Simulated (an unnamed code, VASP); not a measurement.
# CaB in VASP and in the unnamed code

```xyz
2
Lattice="3.2639 0.0000 0.0000 0.0000 3.2639 0.0000 0.0000 0.0000 3.2639" Properties=species:S:1:pos:R:3 pbc="T T T"
Ca    0.0000    0.0000    0.0000
B     1.6320    1.6320    1.6320
```

Alike in both runs: functional PBE; k mesh 12 × 12 × 12; occupations gaussian, width 0.1 eV; no spin polarisation.

The unnamed code relaxed the structure, and its values are those at the end. VASP's run is a single point on that final structure, the one shown.

|  | VASP | unnamed code |
| --- | --- | --- |
| version | VASP 6.6.1 | unnamed code |
| potentials or method | VASP PAW PBE potentials, release 64 (Ca_sv, B), cutoff 520 eV | scalar-relativistic, plane waves, PAW |
| valence electrons in the cell | 13 | 13 |

|  | VASP | unnamed code | unnamed code less VASP |
| --- | --- | --- | --- |
| gap on the k mesh at the Fermi level (eV) | none | none | - |
| pressure (GPa) | 0.1 | -0.1 | -0.19 |

A gap of «none» marks a metal or a gap that the smearing closes.
